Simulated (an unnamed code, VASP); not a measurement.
## Two plane-wave programs on Al2Cu3

```
Al Cu
1.0
    -2.25697    3.91006   -0.00120
     2.29286   -1.28428   -4.32753
    -5.88934   -3.39895    0.34608
Al Cu
4 6
Direct
  0.58023 0.29953 0.54579
  0.21930 0.29950 0.04579
  0.78072 0.70051 0.95421
  0.41976 0.70046 0.45421
  0.62658 0.09820 0.84916
  0.97161 0.09816 0.34916
  0.02839 0.90183 0.65083
  0.37342 0.90180 0.15083
  0.17363 0.50001 0.75000
  0.82638 0.50000 0.25000
```

Change from the starting cell: cell x2, atoms moved at random (sigma 0.15 Å) and cell strained at random (1.5 %), then relaxed without symmetry.

Alike in both runs: functional PBE; k mesh 6 × 6 × 4; occupations gaussian, width 0.2 eV; no spin polarisation.

The unnamed code relaxed the structure, and its values are those at the end. VASP's run is a single point on that final structure, the one shown.

|  | VASP | unnamed code |
| --- | --- | --- |
| version | VASP 6.6.1 | unnamed code |
| potentials or method | VASP PAW PBE potentials, release 64 (Al, Cu) | scalar-relativistic, plane waves, PAW |
| plane-wave cutoff (eV) | 520 | 420 |
| valence electrons in the cell | 78 | 126 |

The unnamed code gave:

```
gap on the k mesh at the Fermi level (eV) : none
pressure (GPa)                            : 0.0
```

Problem. Estimate VASP's values.

Solution. gap on the k mesh at the Fermi level (eV): none; pressure (GPa): 0.4.

A gap of «none» marks a metal or a gap that the smearing closes. The functional is the same, so the differences come from potentials, cutoffs and numerics. VASP's potentials hold 78 valence electrons a cell and the unnamed code's 126, so a difference there can come from the potentials and not from the codes.

Cost of the runs:

|  | unnamed code | VASP |
| --- | --- | --- |
| wall time | 6.8 min | not given |
| run on | 1 thread | 1 core |
| processor | Intel Xeon Gold 6455B (Sapphire Rapids) | Intel Xeon Platinum 8488C (Sapphire Rapids) |
| launch command | `dft run input.yaml --threads 1 --pin off --max-ram 3072MiB --backend cpu --events-out ev --progress --plain --runs-dir out` | `mpirun -np 1 vasp_std > vasp.out` |

Each time is that of a single run on a shared host, so it is rough. The unnamed code's time covers its whole relaxation, of 10 steps. The unnamed code was a development build.
